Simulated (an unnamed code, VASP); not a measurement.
# CsI: VASP beside the unnamed code

Contents of INCAR:

```
PREC = Accurate
ENCUT = 500
EDIFF = 1E-6
ISMEAR = 0
SIGMA = 0.01
LREAL = False
LASPH = True
NELM = 120
ALGO = Normal
ISIF = 2
LWAVE = False
LCHARG = True
LELF = True
LVHAR = True
NBANDS = 15
GGA_COMPAT = False
```

File KPOINTS:

```
Automatic mesh
0
Gamma
  6 6 6
```

File POSCAR:

```
CsI
1.0
    4.4017060310      0.0000000000      0.0000000000
    0.0000000000      4.4017060310      0.0000000000
    0.0000000000      0.0000000000      4.4017060310
Cs I
1 1
Direct
    0.0022718464      0.0022718464      0.0022718464
    0.5000000000      0.5000000000      0.5000000000
```

Input for the unnamed code:

```yaml
crystal:
  lattice:
    - [4.40170603104, 0.0, 0.0]
    - [0.0, 4.40170603104, 0.0]
    - [0.0, 0.0, 4.40170603104]
  atoms:
    - { symbol: Cs, position: [0.0022718464, 0.0022718464, 0.0022718464] }
    - { symbol: I, position: [0.5, 0.5, 0.5] }
kpoints:
  mp_grid: { grid: [6, 6, 6] }
scf:
  occupations: { method: fixed }
  convergence: { dr2_threshold: 1.0e-10 }
hamiltonian:
  xc: lda
  pseudopotentials: { kind: all_electron, lapw: { basis_error: 0.0005 } }
output:
  forces: true
  stress: true
  eigenstates:
    kpoints:
      - [0.0, 0.0, 0.0]
      - [0.0, 0.5, 0.5]
      - [0.5, 0.0, 0.5]
      - [0.5, 0.5, 0.0]
      - [-0.5, -0.5, -0.5]
      - [0.0, -0.5, 0.0]
      - [0.0, 0.0, -0.5]
      - [-0.5, 0.0, 0.0]
  eigenvalues: true
```

Change from the starting cell: atom 1 moved by [0.01, 0.01, 0.01] A.

Alike in both runs: task single point; functional LDA; k mesh 6 × 6 × 6; no spin polarisation.

```csv
,VASP,unnamed code
version,VASP 6.6.1,unnamed code
potentials or method,"VASP PAW LDA potentials, release 64 (Cs_sv, I), cutoff 500 eV","all-electron LAPW, scalar-relativistic"
occupations,"gaussian, width 0.01 eV",fixed
```

```tsv
	VASP	unnamed code	unnamed code less VASP
gap on the k mesh at the Fermi level (eV)	3.77	3.80	+0.034
pressure (GPa)	0.1	0.0	-0.07
rms of the force components (eV/Å)	0.011	0.011	-0.0002
```

LDA's correlation is that of Perdew and Zunger in VASP and of Perdew and Wang (1992) in the unnamed code. Atom by atom the forces differ by 0.000 eV/Å (rms over components). The unnamed code ran all-electron here, and VASP with PAW potentials.

Neither program's run includes spin-orbit coupling.

Time and hardware:

- unnamed code: 17 s of wall time on 1 thread of an Arm Neoverse V2, started by `dft run input.yaml --threads 1 --pin off --max-ram 3072MiB --backend cpu --events-out ev --progress --plain --runs-dir out`.

Each run was timed once on a host shared with other jobs, which can slow it. A time includes anything else that the run computed. The unnamed code was a development build.
